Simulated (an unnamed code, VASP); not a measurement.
## One calculation of La, two programs

```xyz
2
Lattice="-4.0892 4.1008 1.7639 4.1008 -4.0892 1.7639 2.2221 2.2221 -1.7428" Properties=species:S:1:pos:R:3 pbc="T T T"
La   -1.8512    6.3070    0.0211
La   -0.9466    3.1803    0.8925
```

Alike in both runs: task single point; functional PBEsol; k mesh 12 × 12 × 11; occupations fermi-dirac, width 0.1 eV; no spin polarisation.

|  | VASP | unnamed code |
| --- | --- | --- |
| version | VASP 6.6.1 | unnamed code |
| potentials or method | VASP PAW PBE potentials, release 64 (La) | plane waves (420 eV) with PAW, scalar-relativistic |
| plane-wave cutoff (eV) | 520 | 420 |
| valence electrons in the cell | 22 | 22 |

```tsv
	VASP	unnamed code	unnamed code less VASP
pressure (GPa)	1.3	1.2	-0.09
traceless stress, the component that is largest in VASP (GPa)	0.20	0.20	0.000
```

VASP's potentials were made for PBE, not for PBEsol, and the unnamed code warns of the same on its side.

Neither program's run includes spin-orbit coupling.

Time and hardware:

|  | VASP | unnamed code |
| --- | --- | --- |
| wall time | not given | 10 s |
| run on | 1 core | 2 threads |
| processor | Intel Xeon 6975P-C (Granite Rapids) | Arm Neoverse V2 |
| launch command | `mpirun -np 1 vasp_std > vasp.out` | `dft run input.yaml --threads 2 --pin off --max-ram 5120MiB --backend cpu --events-out ev --progress --plain --runs-dir out` |

Each run was timed once on a host shared with other jobs, which can slow it. A time includes anything else that the run computed. The unnamed code was a development build. These times show the scale of the cost.
